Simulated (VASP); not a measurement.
# Ga2SnO2 (R-3m) in VASP: further runs

The runs below take Ga2SnO2 through single point, relaxation of cell and atoms, with PBE.

Program: VASP 6.6.1. These are calculated values, not measurements. Logs are shortened: lines on timing, memory, paths and dates and some standing lists are left out, and cuts for length are marked.

## (1) The cell of the first run

The structure is trigonal, space group R-3m (No. 166). Conventional cell: a = 3.177 Å, b = 3.177 Å, c = 28.049 Å, α = 90.00°, β = 90.00°, γ = 120.00°. Ga (site symmetry 3m) has 3 O at 1.96 Å within 2.6 Å. Sn (site symmetry -3m) has 6 Ga at 3.08 Å and 6 Sn at 3.18 Å and 6 O at 3.66 Å within 4.0 Å. Within 2.6 Å of O (site symmetry 3m) lie 3 Ga at 1.96 Å.

The cell was generated, and may not be a known phase.

## (2) Single point, PBE

INCAR reads:

```
  PREC = Accurate
  ENCUT = 520
  EDIFF = 1E-6
  ISMEAR = 0
  SIGMA = 0.15
  LREAL = False
  LASPH = True
  NELM = 60
  ALGO = Normal
  ISIF = 2
  LWAVE = False
  LCHARG = False
  GGA = PE
  NBANDS = 34
```

KPOINTS reads:

```
Automatic mesh
0
Gamma
  4 4 4
```

POSCAR reads:

```
Ga2SnO2
1.0
    1.5883077920      0.9170099295      9.3496351720
   -1.5883077920      0.9170099295      9.3496351720
    0.0000000000     -1.8340198643      9.3496351715
Ga Sn O
2 1 2
Direct
    0.4213594609      0.4213594609      0.4213594609
    0.5786405391      0.5786405391      0.5786405391
    0.0000000000      0.0000000000      0.0000000000
    0.7797319854      0.7797319854      0.7797319854
    0.2202680146      0.2202680146      0.2202680146
```

Potentials or basis: VASP PAW PBE potentials, release 64 (Ga_d, Sn_d, O).

Command:

```
$ cat potpaw_PBE.64/Ga_d/POTCAR potpaw_PBE.64/Sn_d/POTCAR potpaw_PBE.64/O/POTCAR > POTCAR
$ mpirun -np 1 vasp_std > vasp.out
```

OUTCAR:

```text
PREC = Accurate
   ENCUT = 520
   EDIFF = 1E-6
   ISMEAR = 0
   LREAL = False
   LASPH = True
   NELM = 60
   ISIF = 2
   GGA = PE

 ion  position               nearest neighbor table
   1  0.421  0.421  0.421-   4 1.96   4 1.96   4 1.96   3 3.08   3 3.08   3 3.08
   2  0.579  0.579  0.579-   5 1.96   5 1.96   5 1.96   3 3.08   3 3.08   3 3.08
   3  0.000  0.000  0.000-   2 3.08   1 3.08   2 3.08   2 3.08   1 3.08   1 3.08
   4  0.780  0.780  0.780-   1 1.96   1 1.96   1 1.96
   5  0.220  0.220  0.220-   2 1.96   2 1.96   2 1.96

  LATTYP: Found a trigonal (rhomboedric) cell.
 ALAT       =     9.5278175204
 COS(alpha) =     0.9444207775

  Lattice vectors:

 A1 = (   1.5883077920,   0.9170099295,   9.3496351720)
 A2 = (  -1.5883077920,   0.9170099295,   9.3496351720)
 A3 = (   0.0000000000,  -1.8340198643,   9.3496351715)

Analysis of symmetry for initial positions (statically):
=====================================================================
 Subroutine PRICEL returns:
 Original cell was already a primitive cell.

 Routine SETGRP: Setting up the symmetry group for a
 trigonal (rhombohedral) supercell.

 Subroutine GETGRP returns: Found 12 space group operations
 (whereof 12 operations were pure point group operations)
 out of a pool of 12 trial point group operations.

The static configuration has the point symmetry D_3d.

Analysis of symmetry for dynamics (positions and initial velocities):
=====================================================================
 Subroutine PRICEL returns:
 Original cell was already a primitive cell.

 Routine SETGRP: Setting up the symmetry group for a
 trigonal (rhombohedral) supercell.

 Subroutine GETGRP returns: Found 12 space group operations
 (whereof 12 operations were pure point group operations)
 out of a pool of 12 trial point group operations.

The dynamic configuration has the point symmetry D_3d.

 Subroutine INISYM returns: Found 12 space group operations
 (whereof 12 operations are pure point group operations),
 and found     1 'primitive' translations

----------------------------------------------------------------------------------------

                                     Primitive cell

  volume of cell :      81.7061

  direct lattice vectors                    reciprocal lattice vectors
     1.588307792  0.917009930  9.349635172     0.314800445  0.181750122  0.035652015
    -1.588307792  0.917009930  9.349635172    -0.314800445  0.181750122  0.035652015
[... 82 lines left out ...]
   NSW    =      0    number of steps for IOM
   IBRION =     -1    ionic relax: 0-MD 1-quasi-New 2-CG
   NFREE  =      0    steps in history (QN), initial steepest desc. (CG)
   ISIF   =      2    stress and relaxation
   ISYM   =      2    0-nonsym 1-usesym 2-fastsym
   POTIM  = 0.5000    time-step for ionic-motion
   TEBEG  =    0.0;   TEEND  =   0.0 temperature during run
   PSTRESS=    0.0 pullay stress
   NELECT =      52.0000    total number of electrons
   NUPDOWN=      -1.0000    fix difference up-down
   EMIN   =  10.00;   EMAX   =-10.00  energy-range for DOS
   EFERMI =   0.00;   METHOD = LEGACY
   ISMEAR =     0;   SIGMA  =   0.15  broadening in eV -4-tet -1-fermi 0-gaus
   EFERMI_NEDOS =   21; number of points for ismear=-14 and -15
   IALGO  =     38    algorithm
   IMIX   =      4    mixing-type and parameters
     AMIX     =   0.40;   BMIX     =  1.00
     AMIX_MAG =   1.60;   BMIX_MAG =  1.00
  volume/ion in A,a.u.               =      16.34       110.28
  Fermi-wavevector in a.u.,A,eV,Ry     =   1.408179  2.661072 26.979903  1.982967
  Thomas-Fermi vector in A             =   2.530363
   LORBIT       =      0    0 simple, 1 ext, 2 COOP (PROOUT), +10 PAW based schemes
   GGA     = PE    functional components
   LHFCALC =     F    Hartree Fock is set to
   AEXX    =    0.0000 exact exchange contribution
   IVDW    =     0    specifies the selected vdW correction
   LEPSILON=     F    determine dielectric tensor
   LRPA    =     F    only Hartree local field effects (RPA)
 non-spin polarized calculation
 Gauss-broadening in eV      SIGMA  =   0.15
  energy-cutoff  :      520.00
  volume of cell :       81.71
 maximum number of plane-waves:      2220
 NGX is ok and might be reduce to    72

 number of electron      51.9999990 magnetization

 Free energy of the ion-electron system (eV)
  ---------------------------------------------------
  ext. energy  EPLUGINS =         0.00000000
  ---------------------------------------------------
  free energy    TOTEN  =       -24.10669759 eV

  energy without entropy =      -24.06608048  energy(sigma->0) =      -24.08638903

 E-fermi :   5.8294     XC(G=0): -10.4250

 val. band max:        5.7961182540   @ k =  -0.2500   0.5000   0.2500
 cond. band min:       5.8442764327   @ k =   0.5000   0.5000   0.0000
 fundamental gap:      0.0481581786
 Fermi energy:         5.8293571160

 k-point     1 :       0.0000    0.0000    0.0000
  band No.  band energies     occupation
      1     -15.6248      2.00000
      2     -15.6248      2.00000
      3     -15.5885      2.00000
      4     -15.4172      2.00000
      5     -15.4172      2.00000
      6     -14.2837      2.00000
[... 470 lines left out ...]
     33      14.5222      0.00000
     34      15.6953      0.00000

------------------------ aborting loop because EDIFF is reached ----------------------------------------

  FORCE on cell =-STRESS in cart. coord.  units (eV):
  Direction    XX          YY          ZZ          XY          YZ          ZX
  --------------------------------------------------------------------------------------
  -------------------------------------------------------------------------------------
  Total        0.3195122      0.3195122      0.2571704      0.0000000      0.0000000     -0.0000000
  in kB        6.2653224      6.2653224      5.0428601      0.0000000      0.0000000     -0.0000000
  external PRESSURE =       5.8578349 kB  Pullay stress =       0.0000000 kB

 VOLUME and BASIS-vectors are now :
 -----------------------------------------------------------------------------
  energy-cutoff  :      520.00
  volume of cell :       81.71
      direct lattice vectors                 reciprocal lattice vectors
     1.588307792  0.917009930  9.349635172     0.314800445  0.181750122  0.035652015
    -1.588307792  0.917009930  9.349635172    -0.314800445  0.181750122  0.035652015
     0.000000000 -1.834019864  9.349635171     0.000000000 -0.363500244  0.035652015

 POSITION                                       TOTAL-FORCE (eV/Angst)
 -----------------------------------------------------------------------------------
      0.00000     -0.00000     11.81867         0.000000      0.000000     -0.071142
      0.00000     -0.00000     16.23023         0.000000     -0.000000      0.071142
      0.00000      0.00000      0.00000         0.000000      0.000000      0.000000
      0.00000     -0.00000     21.87063         0.000000     -0.000000      0.037736
      0.00000     -0.00000      6.17828         0.000000      0.000000     -0.037736
 -----------------------------------------------------------------------------------
    total drift:                                0.000000      0.000000      0.000000

  FREE ENERGIE OF THE ION-ELECTRON SYSTEM (eV)
  ---------------------------------------------------
  free  energy   TOTEN  =       -24.1066975943 eV

  energy  without entropy=      -24.0660804757  energy(sigma->0) =      -24.08638903
```

OSZICAR:

```text
N       E                     dE             d eps       ncg     rms          rms(c)
DAV:   1     0.511426583899E+03    0.51143E+03   -0.25390E+04   948   0.260E+03
DAV:   2     0.593036213302E+02   -0.45212E+03   -0.43234E+03   940   0.589E+02
DAV:   3    -0.224510361176E+02   -0.81755E+02   -0.80261E+02  1040   0.197E+02
DAV:   4    -0.272256755112E+02   -0.47746E+01   -0.46641E+01  1132   0.503E+01
DAV:   5    -0.273721365866E+02   -0.14646E+00   -0.14632E+00  1214   0.853E+00    0.110E+01
DAV:   6    -0.245200901368E+02    0.28520E+01   -0.16273E+01  1498   0.365E+01    0.553E+00
DAV:   7    -0.241418454758E+02    0.37824E+00   -0.21247E+00  1130   0.971E+00    0.261E+00
DAV:   8    -0.241164603529E+02    0.25385E-01   -0.50751E-01  1168   0.384E+00    0.828E-01
DAV:   9    -0.241054344594E+02    0.11026E-01   -0.53797E-02  1364   0.196E+00    0.208E-01
DAV:  10    -0.241064851739E+02   -0.10507E-02   -0.81396E-03  1064   0.767E-01    0.995E-02
DAV:  11    -0.241066654592E+02   -0.18029E-03   -0.12791E-03   996   0.294E-01    0.220E-02
DAV:  12    -0.241066859027E+02   -0.20443E-04   -0.15682E-04  1126   0.816E-02    0.102E-02
DAV:  13    -0.241066971176E+02   -0.11215E-04   -0.16779E-05  1056   0.332E-02    0.549E-03
DAV:  14    -0.241066975943E+02   -0.47672E-06   -0.26939E-06   912   0.116E-02
   1 F= -.24106698E+02 E0= -.24086389E+02  d E =-.406171E-01
```

stdout:

```text
POSCAR found type information on POSCAR GaSnO
 POSCAR found :  3 types and       5 ions
 scaLAPACK will be used
 LDA part: xc-table for (Slater+PW92), standard interpolation
 POSCAR, INCAR and KPOINTS ok, starting setup
 FFT: planning ... GRIDC
 FFT: planning ... GRID_SOFT
 FFT: planning ... GRID
 WAVECAR not read
 entering main loop
```

It took 9.2 min on 1 thread of Intel Xeon 8259CL, shared host; peak memory 0.72 GiB.

Results:

* Free energy: -24.1067 eV
* Pressure: 0.6 GPa
* Largest force: 0.071 eV/Å
* Band gap on the k mesh: zero (bands 26 and 27 overlap by 0.80 eV)

Forces in eV/Å, atoms in the order of the input:
```
Ga   0.000  0.000 -0.071
Ga   0.000  0.000  0.071
Sn   0.000  0.000  0.000
O    0.000  0.000  0.038
O    0.000  0.000 -0.038
```

Stress tensor (GPa, compression positive):
```
0.63 0.00 0.00
0.00 0.63 0.00
0.00 0.00 0.50
```

Levels at points of the mesh, in eV from the Fermi level:
| k point | band 22 | band 23 | band 24 | band 25 | band 26 | band 27 | band 28 | band 29 | band 30 | band 31 |
| --- | --- | --- | --- | --- | --- | --- | --- | --- | --- | --- |
| (0.00, 0.00, 0.00) | -3.80 | -3.77 | -3.77 | -2.31 | -1.44 | 1.34 | 4.21 | 7.59 | 7.59 | 8.70 |
| (0.50, 0.00, 0.00) | -4.80 | -4.75 | -4.24 | -3.43 | -0.85 | -0.18 | 2.27 | 3.68 | 3.95 | 6.07 |
| (0.50, 0.50, 0.00) | -4.81 | -4.74 | -4.19 | -3.65 | -0.74 | 0.01 | 2.10 | 3.41 | 3.95 | 5.74 |
| (0.50, 0.50, 0.50) | -3.80 | -3.77 | -3.77 | -3.08 | -0.62 | 0.85 | 4.72 | 7.22 | 7.59 | 7.59 |

Caveat: the k points lie up to 0.57 Å⁻¹ apart, too coarse for converged energies and pressures of a metal; spin-orbit coupling is left out, which moves the levels of the heavy elements.

## (3) Single point, PBE

This run uses another cell than the first one, of 18.14 Å³/atom.

INCAR reads:

```
SYSTEM = Ga2SnO2
ALGO = Normal ; EDIFF = 1E-6
ENCUT = 600 ; GGA = PE
GGA_COMPAT = .FALSE. ; ISIF = 2
ISMEAR = 0 ; LASPH = .TRUE.
LCHARG = .FALSE. ; LREAL = .FALSE.
LWAVE = .FALSE. ; NBANDS = 34
NELM = 120 ; PREC = Accurate
SIGMA = 0.15
```

KPOINTS reads:

```
k-points
0
G
  3 3 3
  0 0 0
```

POSCAR reads:

```
Ga2SnO2
1.0
    2.7291832724      1.5756946970      3.5145200303
   -2.7291832724      1.5756946970      3.5145200303
    0.0000000000     -3.1513893940      3.5145200303
Ga Sn O
2 1 2
Direct
    0.8734171473      0.8734171473      0.8734171473
    0.1265828527      0.1265828527      0.1265828527
    0.5000000000      0.5000000000      0.5000000000
    0.2975095814      0.2975095814      0.2975095814
    0.7024904186      0.7024904186      0.7024904186
```

Potentials or basis: VASP PAW PBE potentials, release 64 (Ga_d, Sn_d, O).

Command:

```
$ cat potpaw_PBE.64/Ga_d/POTCAR potpaw_PBE.64/Sn_d/POTCAR potpaw_PBE.64/O/POTCAR > POTCAR
$ mpirun -np 1 vasp_std > vasp.out
```

Run time: 42 s. Hardware: 1 thread of Intel Xeon 8481C, shared host; peak memory 0.24 GiB.

It converged, with:

```yaml
Free_energy: -22.0495 eV
Pressure: 0.5 GPa
Largest_force: 0.018 eV/Å
Band_gap_on_the_k_mesh: zero (bands 26 and 27 overlap by 1.37 eV)
```

Forces on the atoms (eV/Å):
```
Ga   0.000  0.000  0.016
Ga   0.000  0.000 -0.016
Sn   0.000  0.000  0.000
O    0.000  0.000  0.018
O    0.000  0.000 -0.018
```

Levels at points of the mesh, in eV from the Fermi level:
| k point | band 24 | band 25 | band 26 | band 27 | band 28 | band 29 |
| --- | --- | --- | --- | --- | --- | --- |
| (0.00, 0.00, 0.00) | -2.57 | -1.41 | -0.92 | -0.92 | -0.13 | 1.85 |

Caveat: the k points lie up to 0.49 Å⁻¹ apart, too coarse for converged energies and pressures of a metal; spin-orbit coupling is left out, which moves the levels of the heavy elements.

## (4) Relaxation of cell and atoms, PBE

This run uses another cell than the first one, of 18.14 Å³/atom.

INCAR reads:

```
PREC = Accurate ; ENCUT = 600
EDIFF = 1E-7 ; ISMEAR = 0
SIGMA = 0.15 ; LREAL = False
LASPH = True ; NELM = 120
ALGO = Normal ; ISIF = 3
LWAVE = False ; LCHARG = False
GGA = PE ; IBRION = 2
NSW = 36 ; EDIFFG = -0.08
GGA_COMPAT = False ; NELMIN = 4
```

KPOINTS reads:

```
regular mesh
0
Gamma
  3 3 3
```

POSCAR reads:

```
Ga2SnO2
1.0
    2.5614595500      1.4788593600      3.9904375000
   -2.5614595500      1.4788593600      3.9904375000
    0.0000000000     -2.9577187200      3.9904375000
Ga Sn O
2 1 2
Direct
    0.8668248500      0.8668248500      0.8668248500
    0.1331751500      0.1331751500      0.1331751500
    0.5000000000      0.5000000000      0.5000000000
    0.3390073400      0.3390073400      0.3390073400
    0.6609926600      0.6609926600      0.6609926600
```

Command:

```
$ cat potpaw_PBE.64/Ga_d/POTCAR potpaw_PBE.64/Sn_d/POTCAR potpaw_PBE.64/O/POTCAR > POTCAR
$ mpirun -np 1 vasp_std > vasp.out
```

It took 14 min on 1 thread of Intel Xeon (Emerald Rapids), shared host; peak memory 0.26 GiB.

The run converged. Its results:

* Free energy: -22.0514 eV
* Relaxed volume: 18.51 Å³/atom
* Relaxed cell: a = 4.744 Å, b = 4.744 Å, c = 4.744 Å, α = 71.01°, β = 71.01°, γ = 71.01°
* Space group after relaxing (to 0.1 Å): R-3m (No. 166)
* Energy gained by relaxing: 431.9 meV/atom
* Ionic steps: 30
* Pressure after relaxing: -0.2 GPa
* Largest force after relaxing: 0.066 eV/Å
* Band gap on the k mesh: zero (bands 26 and 27 overlap by 1.27 eV)

Forces in eV/Å, atoms in the order of the input:
```
Ga   0.000  0.000 -0.066
Ga   0.000  0.000  0.066
Sn   0.000  0.000  0.000
O    0.000  0.000  0.043
O    0.000  0.000 -0.043
```

Stress tensor (GPa, compression positive):
```
-0.27  0.00  0.00
 0.00 -0.27  0.00
 0.00  0.00 -0.18
```

The path:
```tsv
step	energy change (eV)	largest force (eV/Å)	pressure (GPa)	volume (Å³)
1	0.0000	1.7303	0.14	90.70
2	-0.7026	2.2525	-0.34	90.79
3	-0.7119	5.8258	18.43	89.75
4	-1.0905	2.8841	1.17	90.72
5	-1.6944	2.5951	5.13	90.38
6	-1.6570	1.5127	8.57	90.16
7	-1.7107	2.2525	6.42	90.30
8	-1.8632	1.1617	6.10	92.33
9	-1.8632	1.1552	6.09	92.33
10	-2.0108	0.3990	2.32	94.44
11	-2.0363	0.4255	-0.04	96.00
12	-2.0366	0.4168	0.17	95.85
13	-2.0409	0.3316	0.16	96.02
14	-2.0483	0.2459	0.18	96.54
15	-2.0490	0.3383	0.19	96.76
16	-2.0541	0.3236	-0.02	97.10
17	-2.0669	0.2670	-0.65	98.13
18	-2.0786	0.1221	-1.79	100.19
19	-2.0825	0.1439	-1.73	100.18
20	-2.0919	0.2053	-1.49	100.17
21	-2.0998	0.3056	-0.95	100.12
22	-2.1058	0.2386	-0.98	99.78
23	-2.1187	0.1520	-1.03	98.74
24	-2.1174	0.4890	-1.01	96.70
25	-2.1233	0.2978	-1.05	97.86
26	-2.1368	0.1995	-0.82	96.66
27	-2.1573	0.1001	0.05	93.13
28	-2.1575	0.1416	0.20	92.65
29	-2.1585	0.1532	-0.50	92.44
30	-2.1594	0.0656	-0.24	92.53
```

Final structure:
```xyz
5
Lattice="2.7551 1.5907 3.5187 -2.7551 1.5907 3.5187 0.0000 -3.1814 3.5187" Properties=species:S:1:pos:R:3 pbc="T T T"
Ga    0.0000    0.0000    9.2250
Ga    0.0000    0.0000    1.3312
Sn    0.0000    0.0000    5.2781
O     0.0000    0.0000    3.1329
O     0.0000    0.0000    7.4233
```

Levels at points of the mesh, in eV from the Fermi level:
| k point | band 24 | band 25 | band 26 | band 27 | band 28 | band 29 |
| --- | --- | --- | --- | --- | --- | --- |
| (0.00, 0.00, 0.00) | -2.58 | -1.49 | -0.90 | -0.90 | -0.14 | 1.89 |

Caveat: the k points lie up to 0.48 Å⁻¹ apart in the final cell, too coarse for converged energies and pressures of a metal; spin-orbit coupling is left out, which moves the levels of the heavy elements; the relaxation stopped at a loose force limit of 0.08 eV/Å, so its end isn't a converged minimum.

## (5) Overview

| task | cell | k mesh | cutoff (eV) | gap on the mesh (eV) | pressure (GPa) | largest force (eV/Å) |
| --- | --- | --- | --- | --- | --- | --- |
| single point | a = 9.528 Å, angles 19.2°, 5 atoms, atomic positions A | 4 × 4 × 4 | 520 | none | 0.6 | 0.07 |
| single point | a = 4.720 Å, angles 70.6°, 5 atoms, atomic positions B | 3 × 3 × 3 | 600 | none | 0.5 | 0.02 |
| relaxation of cell and atoms | relaxed from a = 4.967 Å, angles 62.1°, 5 atoms, atomic positions C | 3 × 3 × 3 | 600 | none | -0.2 | 0.07 |

Alike in all rows: level PBE; potentials or basis VASP PAW PBE potentials, release 64 (Ga_d, Sn_d, O); no spin polarisation; smearing gaussian 0.15 eV.

Caveats: all runs use coarse meshes; spin-orbit coupling is left out, which moves the levels of the heavy elements; the relaxation stopped at a loose force limit of 0.08 eV/Å, so its end isn't a converged minimum (at least some runs).

Total energies depend on the potentials used, so only differences within one code and one set of settings carry meaning.

The gap in the log of VASP goes by the Fermi energy; the results here count the filled bands.